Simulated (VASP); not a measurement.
# Er4Cl (Pm-3m) in VASP: notebook

The runs below take Er4Cl through single point, with PBE.

All numbers are computed with VASP 6.6.1; they aren't measurements. Logs are shortened: lines on timing, memory, paths and dates and some standing lists are left out, and cuts for length are marked.

**1. The cell of the first run**

Symmetry: Pm-3m, No. 221, cubic system. Conventional cell: a = 5.191 Å, b = 5.191 Å, c = 5.191 Å, α = 90.00°, β = 90.00°, γ = 90.00°. Er (site symmetry m-3m) has 12 Er at 3.67 Å and 8 Cl at 4.50 Å within 4.8 Å. Er (site symmetry 4/mmm) has 2 Cl at 2.60 Å within 3.4 Å. Within 3.4 Å of Cl (site symmetry m-3m) lie 6 Er at 2.60 Å.

The cell was generated, and may not be a known phase.

**2. Single point, PBE**

The input, INCAR:

```
SYSTEM = Er4Cl
PREC = Accurate ; ENCUT = 690
EDIFF = 1E-6 ; ISMEAR = 0
SIGMA = 0.1 ; LREAL = .FALSE.
LASPH = .TRUE. ; NELM = 300
ALGO = All ; ISIF = 2
LWAVE = .FALSE. ; LCHARG = .FALSE.
GGA = PE ; NBANDS = 56
GGA_COMPAT = .FALSE. ; LMAXMIX = 6
ISEARCH = 1 ; KPAR = 4
```

The input, KPOINTS:

```
Automatic mesh
0
G
  8 8 8
  0 0 0
```

The input, POSCAR:

```
Er4Cl
1.0
    5.1909872046      0.0000000000      0.0000000000
    0.0000000000      5.1909872046      0.0000000000
    0.0000000000      0.0000000000      5.1909872046
Er Cl
4 1
Direct
    0.0000000000      0.0000000000      0.0000000000
    0.5000000000      0.5000000000      0.0000000000
    0.5000000000      0.0000000000      0.5000000000
    0.0000000000      0.5000000000      0.5000000000
    0.5000000000      0.5000000000      0.5000000000
```

Potentials or basis: VASP PAW PBE potentials, release 64 (Er, Cl).

Launch:

```sh
$ cat potpaw_PBE.64/Er/POTCAR potpaw_PBE.64/Cl/POTCAR > POTCAR
$ mpirun -np 4 vasp_std > vasp.out
```

OUTCAR:

```text
SYSTEM = Er4Cl
   PREC = Accurate
   ENCUT = 690
   EDIFF = 1E-6
   ISMEAR = 0
   LREAL = .FALSE.
   LASPH = .TRUE.
   NELM = 300
   ISIF = 2
   GGA = PE

 ion  position               nearest neighbor table
   1  0.000  0.000  0.000-   2 3.67   3 3.67   4 3.67   3 3.67   4 3.67   2 3.67   4 3.67   4 3.67
                             2 3.67   3 3.67   3 3.67   2 3.67
   2  0.500  0.500  0.000-   5 2.60   5 2.60   4 3.67   1 3.67   3 3.67   4 3.67   3 3.67   1 3.67
                             3 3.67   3 3.67   1 3.67   4 3.67   4 3.67   1 3.67
   3  0.500  0.000  0.500-   5 2.60   5 2.60   4 3.67   1 3.67   1 3.67   2 3.67   2 3.67   4 3.67
                             2 3.67   2 3.67   1 3.67   4 3.67   1 3.67   4 3.67
   4  0.000  0.500  0.500-   5 2.60   5 2.60   3 3.67   1 3.67   1 3.67   2 3.67   1 3.67   3 3.67
                             1 3.67   2 3.67   3 3.67   2 3.67   2 3.67   3 3.67
   5  0.500  0.500  0.500-   2 2.60   3 2.60   4 2.60   2 2.60   3 2.60   4 2.60

  LATTYP: Found a simple cubic cell.
 ALAT       =     5.1909872046

  Lattice vectors:

 A1 = (   5.1909872046,   0.0000000000,   0.0000000000)
 A2 = (   0.0000000000,   5.1909872046,   0.0000000000)
 A3 = (   0.0000000000,   0.0000000000,   5.1909872046)

Analysis of symmetry for initial positions (statically):
=====================================================================
 Subroutine PRICEL returns:
 Original cell was already a primitive cell.

 Routine SETGRP: Setting up the symmetry group for a
 simple cubic supercell.

 Subroutine GETGRP returns: Found 48 space group operations
 (whereof 48 operations were pure point group operations)
 out of a pool of 48 trial point group operations.

The static configuration has the point symmetry O_h .

Analysis of symmetry for dynamics (positions and initial velocities):
=====================================================================
 Subroutine PRICEL returns:
 Original cell was already a primitive cell.

 Routine SETGRP: Setting up the symmetry group for a
 simple cubic supercell.

 Subroutine GETGRP returns: Found 48 space group operations
 (whereof 48 operations were pure point group operations)
 out of a pool of 48 trial point group operations.

The dynamic configuration has the point symmetry O_h .

 Subroutine INISYM returns: Found 48 space group operations
 (whereof 48 operations are pure point group operations),
[... 101 lines left out ...]
   NELM   =    300;   NELMIN=  2; NELMDL= -5     # of ELM steps
   EDIFF  = 0.1E-05   stopping-criterion for ELM
   LREAL  =      F    real-space projection
   EDIFFG = 0.1E-04   stopping-criterion for IOM
   NSW    =      0    number of steps for IOM
   IBRION =     -1    ionic relax: 0-MD 1-quasi-New 2-CG
   NFREE  =      0    steps in history (QN), initial steepest desc. (CG)
   ISIF   =      2    stress and relaxation
   ISYM   =      2    0-nonsym 1-usesym 2-fastsym
   POTIM  = 0.5000    time-step for ionic-motion
   TEBEG  =    0.0;   TEEND  =   0.0 temperature during run
   PSTRESS=    0.0 pullay stress
   NELECT =      95.0000    total number of electrons
   NUPDOWN=      -1.0000    fix difference up-down
   EMIN   =  10.00;   EMAX   =-10.00  energy-range for DOS
   EFERMI =   0.00;   METHOD = LEGACY
   ISMEAR =     0;   SIGMA  =   0.10  broadening in eV -4-tet -1-fermi 0-gaus
   EFERMI_NEDOS =   21; number of points for ismear=-14 and -15
   IALGO  =     58    algorithm
   IMIX   =      4    mixing-type and parameters
     AMIX     =   0.40;   BMIX     =  1.00
     AMIX_MAG =   1.60;   BMIX_MAG =  1.00
  volume/ion in A,a.u.               =      27.98       188.79
  Fermi-wavevector in a.u.,A,eV,Ry     =   1.439017  2.719349 28.174555  2.070771
  Thomas-Fermi vector in A             =   2.557920
   LORBIT       =      0    0 simple, 1 ext, 2 COOP (PROOUT), +10 PAW based schemes
   GGA     = PE    functional components
   LHFCALC =     F    Hartree Fock is set to
   AEXX    =    0.0000 exact exchange contribution
   IVDW    =     0    specifies the selected vdW correction
   LEPSILON=     F    determine dielectric tensor
   LRPA    =     F    only Hartree local field effects (RPA)
 non-spin polarized calculation
 Gauss-broadening in eV      SIGMA  =   0.10
  energy-cutoff  :      690.00
  volume of cell :      139.88
 maximum number of plane-waves:      5832
 NGX is ok and might be reduce to    48

 number of electron      94.9999982 magnetization

 Free energy of the ion-electron system (eV)
  ---------------------------------------------------
  ext. energy  EPLUGINS =         0.00000000
  ---------------------------------------------------
  free energy    TOTEN  =       -19.49464169 eV

  energy without entropy =      -18.90732387  energy(sigma->0) =      -19.20098278

 E-fermi :   2.9993     XC(G=0): -10.1128

 val. band max:        2.9961249492   @ k =   0.3750   0.3750   0.1250
 cond. band min:       2.9943128034   @ k =   0.5000   0.3750   0.3750
 fundamental gap:     -0.0018121458
 Fermi energy:         2.9992840560

 k-point     1 :       0.0000    0.0000    0.0000
  band No.  band energies     occupation
      1     -45.1469      2.00000
      2     -45.0980      2.00000
      3     -45.0713      2.00000
      4     -45.0713      2.00000
      5     -19.8880      2.00000
      6     -19.8880      2.00000
[... 1405 lines left out ...]
     55       4.1037      0.00000
     56       4.5901      0.00000

 [... further k-points ...]

------------------------ aborting loop because EDIFF is reached ----------------------------------------

  FORCE on cell =-STRESS in cart. coord.  units (eV):
  Direction    XX          YY          ZZ          XY          YZ          ZX
  --------------------------------------------------------------------------------------
  -------------------------------------------------------------------------------------
  Total        3.7179944      3.7179944      3.7179944      0.0000000     -0.0000000      0.0000000
  in kB       42.5862538     42.5862538     42.5862538      0.0000000     -0.0000000      0.0000000
  external PRESSURE =      42.5862538 kB  Pullay stress =       0.0000000 kB

 VOLUME and BASIS-vectors are now :
 -----------------------------------------------------------------------------
  energy-cutoff  :      690.00
  volume of cell :      139.88
      direct lattice vectors                 reciprocal lattice vectors
     5.190987205  0.000000000  0.000000000     0.192641584  0.000000000  0.000000000
     0.000000000  5.190987205  0.000000000     0.000000000  0.192641584  0.000000000
     0.000000000  0.000000000  5.190987205     0.000000000  0.000000000  0.192641584

 POSITION                                       TOTAL-FORCE (eV/Angst)
 -----------------------------------------------------------------------------------
      0.00000      0.00000      0.00000         0.000000      0.000000      0.000000
      2.59549      2.59549      0.00000         0.000000      0.000000      0.000000
      2.59549      0.00000      2.59549         0.000000      0.000000      0.000000
      0.00000      2.59549      2.59549         0.000000      0.000000      0.000000
      2.59549      2.59549      2.59549         0.000000      0.000000      0.000000
 -----------------------------------------------------------------------------------
    total drift:                                0.000000      0.000000     -0.000000

  FREE ENERGIE OF THE ION-ELECTRON SYSTEM (eV)
  ---------------------------------------------------
  free  energy   TOTEN  =       -19.4946416897 eV

  energy  without entropy=      -18.9073244895  energy(sigma->0) =      -19.20098309
```

OSZICAR:

```text
N       E                     dE             d eps       ncg     rms           ort
DAV:   1     0.182795753116E+04    0.18280E+04   -0.27406E+04  1960   0.130E+04
DAV:   2     0.602045139621E+03   -0.12259E+04   -0.11380E+04  1960   0.252E+03
[... 13 lines left out ...]
CGA: 206    -0.194946287616E+02   -0.94644E-05   -0.93830E-05  1960   0.138E-03   0.284E-05
CGA: 207    -0.194946291623E+02   -0.40076E-06   -0.40296E-06  1960   0.148E-03   0.811E-06
CGA: 208    -0.194946367946E+02   -0.76323E-05   -0.71463E-05  1960   0.554E-04   0.164E-04
CGA: 209    -0.194946376320E+02   -0.83734E-06   -0.80002E-06  1960   0.475E-03  -0.443E-05
CGA: 210    -0.194946411498E+02   -0.35178E-05   -0.31867E-05  1960   0.399E-03  -0.248E-04
CGA: 211    -0.194946416897E+02   -0.53988E-06   -0.49440E-06  1960   0.736E-04  -0.133E-04
   1 F= -.19494642E+02 E0= -.19200983E+02  d E =-.587317E+00
```

Wall time 17 min (4 MPI ranks of Intel Xeon 6975P-C (Granite Rapids), shared host); peak memory 0.9 GiB.

What came out:

| Quantity | Value |
| --- | --- |
| Free energy | -19.4946 eV |
| Pressure | 4.3 GPa |
| Band gap on the k mesh | zero (an odd number of electrons rules out a gap without spin polarisation) |

Caveat: the cell stands under pressure; spin-orbit coupling is left out, which moves the levels of the heavy elements; the run has no spin polarisation; semilocal functionals describe open f shells poorly, which spoils levels, moments and volumes.

**3. Single point, PBE**

This run uses another cell than the first one, of 25.90 Å³/atom.

The input, INCAR:

```
PREC = Accurate ; ENCUT = 690
EDIFF = 1E-6 ; ISMEAR = 0
SIGMA = 0.1 ; LREAL = False
LASPH = True ; NELM = 300
ALGO = All ; ISIF = 2
LWAVE = False ; LCHARG = False
GGA = PE ; NBANDS = 56
GGA_COMPAT = False ; LMAXMIX = 6
ISEARCH = 1 ; KPAR = 4
```

The input, KPOINTS:

```
regular mesh
0
Gamma
  4 4 4
```

POSCAR, as its differences from that of step 2:

```diff
@@ -2,5 +2,5 @@
 1.0
-    5.1909872046      0.0000000000      0.0000000000
-    0.0000000000      5.1909872046      0.0000000000
-    0.0000000000      0.0000000000      5.1909872046
+    5.0589748600      0.0000000000      0.0000000000
+    0.0000000000      5.0589748600      0.0000000000
+    0.0000000000      0.0000000000      5.0589748600
 Er Cl
```

Potentials or basis: VASP PAW PBE potentials, release 64 (Er, Cl).

Launch:

```sh
$ cat potpaw_PBE.64/Er/POTCAR potpaw_PBE.64/Cl/POTCAR > POTCAR
$ mpirun -np 4 vasp_std > vasp.out
```

It took 20 min on 4 MPI ranks of Intel Xeon Platinum 8375C at 2.90GHz (Ice Lake), shared host; peak memory 0.46 GiB.

Results (log left out):

```
Free energy            : -19.1061 eV
Pressure               : 7.9 GPa
Band gap on the k mesh : zero (an odd number of electrons rules out a gap without spin polarisation)
```

Levels at points of the mesh, in eV from the Fermi level:
| k point | band 47 | band 48 | band 49 | band 50 | band 51 | band 52 | band 53 | band 54 |
| --- | --- | --- | --- | --- | --- | --- | --- | --- |
| (0.00, 0.00, 0.00) | -0.03 | -0.03 | -0.02 | -0.02 | -0.02 | 0.04 | 0.04 | 0.04 |
| (0.50, 0.00, 0.00) | -0.05 | -0.05 | -0.04 | -0.03 | 0.24 | 0.31 | 0.66 | 0.66 |
| (0.50, 0.50, 0.00) | -0.03 | -0.02 | -0.02 | -0.01 | -0.01 | 0.36 | 0.80 | 0.80 |
| (0.50, 0.50, 0.50) | -0.02 | -0.02 | -0.02 | -0.01 | -0.01 | -0.01 | 1.08 | 1.08 |

Caveat: the cell stands under pressure; spin-orbit coupling is left out, which moves the levels of the heavy elements; the run has no spin polarisation; semilocal functionals describe open f shells poorly, which spoils levels, moments and volumes.
